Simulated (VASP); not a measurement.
BaTiO3:

```
Ba Ti O
1.0
     2.84826    1.64444    2.33556
    -2.84826    1.64444    2.33556
     0.00000   -3.28888    2.33556
Ba Ti O
1 1 3
Direct
  0.00015 0.00015 0.00015
  0.50015 0.50015 0.50015
  0.50015 0.00015 0.50015
  0.50015 0.50015 0.00015
  0.00015 0.50015 0.50015
```

```yaml
Program: VASP 6.6.1
Task: relaxation of cell and atoms
Functional: r2SCAN
Potentials_or_basis: VASP PAW PBE potentials, release 64 (Ba_sv, Ti_sv, O)
Cutoff: 660 eV
k_mesh: 9 × 9 × 9
Occupations: gaussian, width 0.02 eV
Spin: no spin polarisation
```

At the start: pressure -3.4 GPa; volume 13.13 Å³/atom.

Task: Where does the relaxation end?

Result: Over 5 steps the energy falls by 2.9 meV/atom and the volume is 12.87 Å³/atom (-2.0 %); space group Pm-3m (No. 221, to 0.1 Å) before and after.

Step by step:
```csv
step,energy change (eV),largest force (eV/Å),pressure (GPa),volume (Å³)
1,0.0000,0.0000,-3.41,65.64
2,0.0015,0.0000,3.95,63.02
3,-0.0144,0.0000,0.04,64.34
4,-0.0146,0.0000,-0.01,64.35
5,-0.0146,0.0000,-0.01,64.35
```

Final structure:
```
Ba Ti O
1.0
     2.83361    1.63598    2.31367
    -2.83361    1.63598    2.31367
     0.00000   -3.27197    2.31367
Ba Ti O
1 1 3
Direct
  0.00015 0.00015 0.00015
  0.50015 0.50015 0.50015
  0.50015 0.00015 0.50015
  0.50015 0.50015 0.00015
  0.00015 0.50015 0.50015
```

Caveat: the PAW data sets were made with another functional, which shifts forces and pressure a little.

Cost: the r2SCAN cell relaxation behind this (5 atoms in its input) took 57 min of wall time on one MPI rank of virtual AMD Turin. Launch command: `mpirun -np 1 vasp_std > vasp.out`. The host was shared, so the time is rough.
